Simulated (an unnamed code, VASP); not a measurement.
## WSe2 in VASP and in the unnamed code

```
W Se
1.0
     3.39427    0.00332   -0.03481
    -1.69426    2.89018    0.01034
    -0.17475   -0.04094   16.60200
W Se
1 2
Direct
  0.94693 0.99300 0.00857
  0.38232 0.66687 0.09789
  0.33742 0.67346 0.89355
```

Change from the starting cell: all atoms moved at random (sigma 0.22 Å a component), cell strained at random (sigma 0.01).

Alike in both runs: task single point; functional PBEsol; k mesh 12 × 12 × 2; occupations gaussian, width 0.05 eV; no spin polarisation.

```csv
,VASP,unnamed code
version,VASP 6.6.1,unnamed code
potentials or method,"VASP PAW PBE potentials, release 64 (W_sv, Se)","scalar-relativistic, plane waves, PAW"
plane-wave cutoff (eV),500,420
valence electrons in the cell,26,46
```

|  | VASP | unnamed code | unnamed code less VASP |
| --- | --- | --- | --- |
| gap on the k mesh at the Fermi level (eV) | 0.84 | 0.85 | +0.004 |
| least direct gap on the mesh (eV) | 1.07 | 1.08 | +0.005 |
| rms of the force components (eV/Å) | 3.189 | 3.166 | -0.0234 |

VASP's potentials were made for PBE, not for PBEsol. Atom by atom the forces differ by 0.034 eV/Å (rms over components). The functional is the same, so the differences come from potentials, cutoffs and numerics. VASP's potentials hold 26 valence electrons a cell and the unnamed code's 46, so a difference there can come from the potentials and not from the codes.

Spin-orbit coupling is off throughout.

Run times:

- unnamed code: 23 s of wall time on 2 threads of an Arm Neoverse V2, started by `dft run input.yaml --threads 2 --pin off --max-ram 5120MiB --backend cpu --events-out ev --progress --plain --runs-dir out`.

Each run was timed once on a shared host, so it is rough. A time includes anything else that the run computed. The unnamed code was a development build. These times show the scale of the cost.
